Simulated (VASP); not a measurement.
Set up this calculation in VASP 6.6.1, as the native input.

* Task: single point
* Functional: PBE0
* Potentials or basis: VASP PAW PBE potentials, release 64 (Si, N)
* Cutoff: 520 eV
* k mesh: 1 × 1 × 2, shifted
* Occupations: fermi-dirac, width 0.01 eV
* Spin: no spin polarisation
* Dipole correction: no
* Grid for exact exchange (PRECFOCK): Fast
* Further INCAR settings: ALGO = Normal; EDIFF = 1e-06; NBANDS = 45
* Share of exact exchange: 0.25

The system is Si3N4.

```
Si N
1.0
     7.66339    0.00000    0.00000
    -3.83169    6.63669    0.00000
     0.00000    0.00000    2.92614
Si N
6 8
Direct
  0.23110 0.82499 0.75000
  0.40611 0.23110 0.25000
  0.82499 0.59389 0.25000
  0.17501 0.40611 0.75000
  0.59389 0.76890 0.75000
  0.76890 0.17501 0.25000
  0.33333 0.66667 0.75000
  0.66667 0.33333 0.25000
  0.96918 0.67000 0.75000
  0.29918 0.96918 0.25000
  0.67000 0.70082 0.25000
  0.33000 0.29918 0.75000
  0.03082 0.33000 0.25000
  0.70082 0.03082 0.75000
```

The input as run:

POSCAR

```
Si3N4
1.0
    7.6633883300      0.0000000000      0.0000000000
   -3.8316941700      6.6366889800      0.0000000000
    0.0000000000      0.0000000000      2.9261390000
Si N
6 8
Direct
    0.2310993367      0.8249884733      0.7500000000
    0.4061108633      0.2310993367      0.2500000000
    0.8249884733      0.5938891367      0.2500000000
    0.1750115267      0.4061108633      0.7500000000
    0.5938891367      0.7689006633      0.7500000000
    0.7689006633      0.1750115267      0.2500000000
    0.3333333333      0.6666666667      0.7500000000
    0.6666666667      0.3333333333      0.2500000000
    0.9691753800      0.6699950300      0.7500000000
    0.2991803500      0.9691753800      0.2500000000
    0.6699950300      0.7008196500      0.2500000000
    0.3300049700      0.2991803500      0.7500000000
    0.0308246200      0.3300049700      0.2500000000
    0.7008196500      0.0308246200      0.7500000000
```

INCAR.step1

```
  PREC = Accurate
  ENCUT = 520
  EDIFF = 1E-5
  ISMEAR = -1
  SIGMA = 0.01
  LREAL = F
  LASPH = T
  NELM = 120
  ALGO = Normal
  ISIF = 2
  LWAVE = T
  LCHARG = F
  NBANDS = 45
  GGA = PE
  GGA_COMPAT = F
```

INCAR.step2

```
  PREC = Accurate
  ENCUT = 520
  EDIFF = 1E-6
  ISMEAR = -1
  SIGMA = 0.01
  LREAL = F
  LASPH = T
  NELM = 120
  ALGO = Normal
  ISIF = 2
  LWAVE = F
  LCHARG = F
  GGA = PE
  LHFCALC = T
  AEXX = 0.25
  PRECFOCK = Fast
  NBANDS = 45
  ISTART = 1
  GGA_COMPAT = F
```

KPOINTS

```
Automatic mesh
0
Gamma
  1 1 2
  0.25 0.25 0.25
```

Potentials or basis: VASP PAW PBE potentials, release 64 (Si, N).

The run is started by

```bash
$ cat potpaw_PBE.64/Si/POTCAR potpaw_PBE.64/N/POTCAR > POTCAR
$ cp INCAR.step1 INCAR
$ mpirun -np 1 vasp_std > vasp.out
$ cp INCAR.step2 INCAR
$ mpirun -np 1 vasp_std > vasp.out
```

It gave:

| Quantity | Value |
| --- | --- |
| Pressure | -6.9 GPa |
| Largest force | 0.050 eV/Å |
| Band gap on the k mesh | 7.59 eV (least direct gap 7.90 eV) |

Caveat: the cell stands under tension; the PAW data sets were made with another functional, which shifts forces and pressure a little; a shifted mesh leaves out Γ, where band edges can lie.

It took 6.5 min on 1 thread of Intel(R) Xeon(R) Processor (Emerald Rapids), with other jobs on the host, peak memory 0.28 GiB.
